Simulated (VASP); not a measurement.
# TaF3 (P1) in VASP: single point with PBE

Aim: the single point of TaF3 with PBE.

All numbers are computed with VASP 6.6.1; they aren't measurements. Logs are shortened: lines on timing, memory, paths and dates and some standing lists are left out, and cuts for length are marked.

**1. The cell of the first run**

The typed cell holds 4 atoms: a = 3.901 Å, b = 3.901 Å, c = 3.901 Å, α = 90.00°, β = 90.00°, γ = 90.00°.

**2. Single point, PBE**

The input, INCAR:

```
SYSTEM = TaF3
PREC = Accurate
ENCUT = 600
EDIFF = 1E-6
ISMEAR = -1
SIGMA = 0.1
LREAL = .FALSE.
LASPH = .TRUE.
NELM = 120
ALGO = Normal
ISIF = 2
LWAVE = .FALSE.
LCHARG = .FALSE.
GGA = PE
NBANDS = 24
GGA_COMPAT = .FALSE.
```

The input, KPOINTS:

```
regular mesh
0
G
  3 3 3
  0 0 0
```

The input, POSCAR:

```
TaF3
1.0
    3.9012000000      0.0000000000      0.0000000000
    0.0000000000      3.9012000000      0.0000000000
    0.0000000000      0.0000000000      3.9012000000
Ta F
1 3
Direct
   -0.0030207429     -0.0000530755      0.0015106364
    0.5153386934      0.0023487816      0.0029032335
   -0.0126114694      0.4908657852     -0.0179388671
    0.0260421341      0.0072913592      0.5006478932
```

Potentials or basis: VASP PAW PBE potentials, release 64 (Ta_pv, F).

The run is started by

```
$ cat potpaw_PBE.64/Ta_pv/POTCAR potpaw_PBE.64/F/POTCAR > POTCAR
$ mpirun -np 1 vasp_std > vasp.out
```

OUTCAR:

```text
SYSTEM = TaF3
   PREC = Accurate
   ENCUT = 600
   EDIFF = 1E-6
   ISMEAR = -1
   LREAL = .FALSE.
   LASPH = .TRUE.
   NELM = 120
   ISIF = 2
   GGA = PE

 ion  position               nearest neighbor table
   1  0.997  1.000  0.002-   2 1.88   3 1.92   4 1.95   4 1.96   3 1.99   2 2.02
   2  0.515  0.002  0.003-   1 1.88   1 2.02
   3  0.987  0.491  0.982-   1 1.92   1 1.99
   4  0.026  0.007  0.501-   1 1.95   1 1.96

  LATTYP: Found a simple cubic cell.
 ALAT       =     3.9012000000

  Lattice vectors:

 A1 = (   3.9012000000,   0.0000000000,   0.0000000000)
 A2 = (   0.0000000000,   3.9012000000,   0.0000000000)
 A3 = (   0.0000000000,   0.0000000000,   3.9012000000)

Analysis of symmetry for initial positions (statically):
=====================================================================
 Subroutine PRICEL returns:
 Original cell was already a primitive cell.

 Routine SETGRP: Setting up the symmetry group for a
 simple cubic supercell.

 Subroutine GETGRP returns: Found  1 space group operations
 (whereof  1 operations were pure point group operations)
 out of a pool of 48 trial point group operations.

The static configuration has the point symmetry C_1 .

Analysis of symmetry for dynamics (positions and initial velocities):
=====================================================================
 Subroutine PRICEL returns:
 Original cell was already a primitive cell.

 Routine SETGRP: Setting up the symmetry group for a
 simple cubic supercell.

 Subroutine GETGRP returns: Found  1 space group operations
 (whereof  1 operations were pure point group operations)
 out of a pool of 48 trial point group operations.

The dynamic configuration has the point symmetry C_1 .

 Subroutine INISYM returns: Found  1 space group operations
 (whereof  1 operations are pure point group operations),
 and found     1 'primitive' translations

----------------------------------------------------------------------------------------

                                     Primitive cell

  volume of cell :      59.3738

  direct lattice vectors                    reciprocal lattice vectors
     3.901200000  0.000000000  0.000000000     0.256331385  0.000000000  0.000000000
     0.000000000  3.901200000  0.000000000     0.000000000  0.256331385  0.000000000
     0.000000000  0.000000000  3.901200000     0.000000000  0.000000000  0.256331385

  length of vectors
     3.901200000  3.901200000  3.901200000     0.256331385  0.256331385  0.256331385

  position of ions in fractional coordinates (direct lattice)
     0.996979257  0.999946925  0.001510636
     0.515338693  0.002348782  0.002903233
     0.987388531  0.490865785  0.982061133
     0.026042134  0.007291359  0.500647893

  ion indices of the primitive-cell ions
   primitive index   ion index
                 1           1
                 2           2
                 3           3
                 4           4

----------------------------------------------------------------------------------------

 KPOINTS: regular mesh

Automatic generation of k-mesh.
 Grid dimensions read from file:
 generate k-points for:    3    3    3

 Generating k-lattice:

  Cartesian coordinates                     Fractional coordinates (reciprocal lattice)
     0.085443795  0.000000000  0.000000000     0.333333333  0.000000000  0.000000000
     0.000000000  0.085443795  0.000000000     0.000000000  0.333333333  0.000000000
     0.000000000  0.000000000  0.085443795     0.000000000  0.000000000  0.333333333

  Length of vectors
     0.085443795  0.085443795  0.085443795

  Shift w.r.t. Gamma in fractional coordinates (k-lattice)
     0.000000000  0.000000000  0.000000000

 Subroutine IBZKPT returns following result:
 ===========================================

 Found     14 irreducible k-points:

 Following reciprocal coordinates:
            Coordinates               Weight
  0.000000  0.000000  0.000000      1.000000
  0.333333  0.000000  0.000000      2.000000
  0.000000  0.333333  0.000000      2.000000
  0.000000  0.000000  0.333333      2.000000
  0.333333  0.333333  0.000000      2.000000
  0.000000  0.333333  0.333333      2.000000
  0.333333  0.000000  0.333333      2.000000
 -0.333333  0.333333  0.000000      2.000000
 -0.333333  0.000000  0.333333      2.000000
  0.000000 -0.333333  0.333333      2.000000
  0.333333  0.333333  0.333333      2.000000
 -0.333333  0.333333  0.333333      2.000000
 -0.333333 -0.333333  0.333333      2.000000
  0.333333 -0.333333  0.333333      2.000000
   k-points           NKPTS =     14   k-points in BZ     NKDIM =     14   number of bands    NBANDS=     24
   number of dos      NEDOS =    301   number of ions     NIONS =      4
   total plane-waves  NPLWV =  32768
   dimension x,y,z NGX =    32 NGY =   32 NGZ =   32
   dimension x,y,z NGXF=    64 NGYF=   64 NGZF=   64
   ions per type =               1   3
   NGX,Y,Z   is equivalent  to a cutoff of  13.64, 13.64, 13.64 a.u.
   NGXF,Y,Z  is equivalent  to a cutoff of  27.27, 27.27, 27.27 a.u.
 SYSTEM =  TaF3
   PREC   = accura    normal or accurate (medium, high low for compatibility)
   ISTART =      0    job   : 0-new  1-cont  2-samecut
   ICHARG =      2    charge: 1-file 2-atom 10-const
   ISPIN  =      1    spin polarized calculation?
   LNONCOLLINEAR =      F non collinear calculations
   LSORBIT =      F    spin-orbit coupling
   LASPH  =      T    aspherical Exc in radial PAW
   ENCUT  =  600.0 eV  44.10 Ry    6.64 a.u.   7.79  7.79  7.79*2*pi/ulx,y,z
   NELM   =    120;   NELMIN=  2; NELMDL= -5     # of ELM steps
   EDIFF  = 0.1E-05   stopping-criterion for ELM
   LREAL  =      F    real-space projection
   EDIFFG = 0.1E-04   stopping-criterion for IOM
   NSW    =      0    number of steps for IOM
   IBRION =     -1    ionic relax: 0-MD 1-quasi-New 2-CG
   NFREE  =      0    steps in history (QN), initial steepest desc. (CG)
   ISIF   =      2    stress and relaxation
   ISYM   =      2    0-nonsym 1-usesym 2-fastsym
   POTIM  = 0.5000    time-step for ionic-motion
   TEBEG  =    0.0;   TEEND  =   0.0 temperature during run
   PSTRESS=    0.0 pullay stress
   NELECT =      32.0000    total number of electrons
   NUPDOWN=      -1.0000    fix difference up-down
   EMIN   =  10.00;   EMAX   =-10.00  energy-range for DOS
   EFERMI =   0.00;   METHOD = LEGACY
   ISMEAR =    -1;   SIGMA  =   0.10  broadening in eV -4-tet -1-fermi 0-gaus
   EFERMI_NEDOS =   21; number of points for ismear=-14 and -15
   IALGO  =     38    algorithm
   IMIX   =      4    mixing-type and parameters
     AMIX     =   0.40;   BMIX     =  1.00
     AMIX_MAG =   1.60;   BMIX_MAG =  1.00
  volume/ion in A,a.u.               =      14.84       100.17
  Fermi-wavevector in a.u.,A,eV,Ry     =   1.332273  2.517631 24.149685  1.774952
  Thomas-Fermi vector in A             =   2.461221
   LORBIT       =      0    0 simple, 1 ext, 2 COOP (PROOUT), +10 PAW based schemes
   GGA     = PE    functional components
   LHFCALC =     F    Hartree Fock is set to
   AEXX    =    0.0000 exact exchange contribution
   IVDW    =     0    specifies the selected vdW correction
   LEPSILON=     F    determine dielectric tensor
   LRPA    =     F    only Hartree local field effects (RPA)
 non-spin polarized calculation
  energy-cutoff  :      600.00
  volume of cell :       59.37
 maximum number of plane-waves:      2003
   NGX = 15   NGY = 15   NGZ = 15

 number of electron      31.9999996 magnetization

 Free energy of the ion-electron system (eV)
  ---------------------------------------------------
  ext. energy  EPLUGINS =         0.00000000
  ---------------------------------------------------
  free energy    TOTEN  =       -25.82655827 eV

  energy without entropy =      -25.65382161  energy(sigma->0) =      -25.74018994

 E-fermi :   4.9304     XC(G=0):  -9.0633

 val. band max:        4.9277610664   @ k =  -0.3333   0.3333   0.0000
 cond. band min:       4.9375826867   @ k =   0.3333   0.3333   0.0000
 fundamental gap:      0.0098216204
 Fermi energy:         4.9303645512

 k-point     1 :       0.0000    0.0000    0.0000
  band No.  band energies     occupation
      1     -32.2520      2.00000
      2     -32.1822      2.00000
      3     -32.1631      2.00000
      4     -24.1193      2.00000
      5     -23.7971      2.00000
      6     -23.7320      2.00000
[... 16 lines left out ...]
     23      13.5584      0.00000
     24      13.8074      0.00000

 k-point     2 :       0.3333    0.0000    0.0000
  band No.  band energies     occupation
      1     -32.5342      2.00000
      2     -32.1777      2.00000
      3     -32.1586      2.00000
      4     -23.9593      2.00000
      5     -23.7274      2.00000
      6     -23.0429      2.00000
[... 16 lines left out ...]
     23      14.3048      0.00000
     24      14.7382      0.00000

 k-point     3 :       0.0000    0.3333    0.0000
  band No.  band energies     occupation
      1     -32.4448      2.00000
      2     -32.2475      2.00000
      3     -32.1749      2.00000
      4     -24.0371      2.00000
      5     -23.7684      2.00000
      6     -22.9347      2.00000
[... 16 lines left out ...]
     23      14.2835      0.00000
     24      14.4195      0.00000
[... 244 lines left out ...]
 k-point    13 :      -0.3333   -0.3333    0.3333
  band No.  band energies     occupation
      1     -32.5247      2.00000
      2     -32.4502      2.00000
      3     -32.4309      2.00000
      4     -23.0631      2.00000
      5     -22.9550      2.00000
      6     -22.9090      2.00000
[... 16 lines left out ...]
     23      12.0808      0.00000
     24      12.1994      0.00000

 k-point    14 :       0.3333   -0.3333    0.3333
  band No.  band energies     occupation
      1     -32.5246      2.00000
      2     -32.4501      2.00000
      3     -32.4311      2.00000
      4     -23.0629      2.00000
      5     -22.9549      2.00000
      6     -22.9093      2.00000
[... 16 lines left out ...]
     23      12.0888      0.00000
     24      12.1959      0.00000

------------------------ aborting loop because EDIFF is reached ----------------------------------------

  FORCE on cell =-STRESS in cart. coord.  units (eV):
  Direction    XX          YY          ZZ          XY          YZ          ZX
  --------------------------------------------------------------------------------------
  -------------------------------------------------------------------------------------
  Total       10.3585562     10.3893859     10.0421345     -0.0470397     -0.0498775     -0.0106536
  in kB      279.5214642    280.3533921    270.9829507     -1.2693477     -1.3459235     -0.2874842
  external PRESSURE =     276.9526023 kB  Pullay stress =       0.0000000 kB

 VOLUME and BASIS-vectors are now :
 -----------------------------------------------------------------------------
  energy-cutoff  :      600.00
  volume of cell :       59.37
      direct lattice vectors                 reciprocal lattice vectors
     3.901200000  0.000000000  0.000000000     0.256331385  0.000000000  0.000000000
     0.000000000  3.901200000  0.000000000     0.000000000  0.256331385  0.000000000
     0.000000000  0.000000000  3.901200000     0.000000000  0.000000000  0.256331385

 POSITION                                       TOTAL-FORCE (eV/Angst)
 -----------------------------------------------------------------------------------
      3.88942      3.90099      0.00589         2.771957     -1.202860     -0.280285
      2.01044      0.00916      0.01133        -2.659276     -0.035460     -0.004056
      3.85200      1.91497      3.83122         0.038149      1.303354      0.157514
      0.10160      0.02845      1.95313        -0.150831     -0.065034      0.126827
 -----------------------------------------------------------------------------------
    total drift:                               -0.000046      0.001526      0.000275

  FREE ENERGIE OF THE ION-ELECTRON SYSTEM (eV)
  ---------------------------------------------------
  free  energy   TOTEN  =       -25.8265582684 eV

  energy  without entropy=      -25.6538216057  energy(sigma->0) =      -25.74018994
```

Run time: 18 s. Hardware: 1 thread of AMD EPYC 7R13 (Zen 3), shared host; peak memory 0.15 GiB.

What came out:

```yaml
Free_energy: -25.8266 eV
Pressure: 27.7 GPa
Largest_force: 3.035 eV/Å
Band_gap_on_the_k_mesh: zero (bands 16 and 17 overlap by 2.10 eV)
```

Forces on the atoms (eV/Å):
```
Ta   2.772 -1.203 -0.280
F   -2.659 -0.035 -0.004
F    0.038  1.303  0.158
F   -0.151 -0.065  0.127
```

Caveat: the k points lie up to 0.54 Å⁻¹ apart, too coarse for converged energies and pressures of a metal; spin-orbit coupling is left out, which moves the levels of the heavy elements; forces of over 1 eV/Å act on the atoms, so gaps and moduli don't describe the material at rest.
